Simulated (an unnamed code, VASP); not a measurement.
**Two plane-wave programs on FeS2**

```
Fe S
1.0
     4.34036    0.00000    0.00000
     0.00000    5.29031    0.00000
     0.00000    0.00000    3.31025
Fe S
2 4
Direct
  0.50000 0.50000 0.50000
  0.00000 0.00000 0.00000
  0.29905 0.87784 0.50000
  0.70095 0.12216 0.50000
  0.20095 0.37784 0.00000
  0.79905 0.62216 0.00000
```

Alike in both runs: task single point; functional r2SCAN; k mesh 6 × 4 × 6; no spin polarisation.

```csv
,VASP,unnamed code
version,VASP 6.6.1,unnamed code
potentials or method,"VASP PAW PBE potentials, release 64 (Fe, S)","plane waves, PAW"
plane-wave cutoff (eV),660,500
occupations,"gaussian, width 0.01 eV",fixed
valence electrons in the cell,40,56
```

```tsv
	VASP	unnamed code	unnamed code less VASP
gap on the k mesh at the Fermi level (eV)	1.54	1.53	-0.009
pressure (GPa)	11.2	11.1	-0.09
traceless stress, the component that is largest in VASP (GPa)	-0.47	-0.26	+0.216
rms of the force components (eV/Å)	0.044	0.029	-0.0155
```

VASP's potentials were made for PBE, not for r2SCAN. Atom by atom the forces differ by 0.038 eV/Å (rms over components). VASP's potentials hold 40 valence electrons a cell and the unnamed code's 56, so a difference there can come from the potentials and not from the codes.

Time and hardware:

- unnamed code: 10 s of wall time on 2 threads of an Arm Neoverse V1, started by `dft run input.yaml --threads 2 --pin off --max-ram 3686MiB --backend cpu --events-out ev --progress --plain --runs-dir out`.

Each run was timed once on a host shared with other jobs, which can slow it. A run may also have computed things that aren't shown. The unnamed code was a development build.
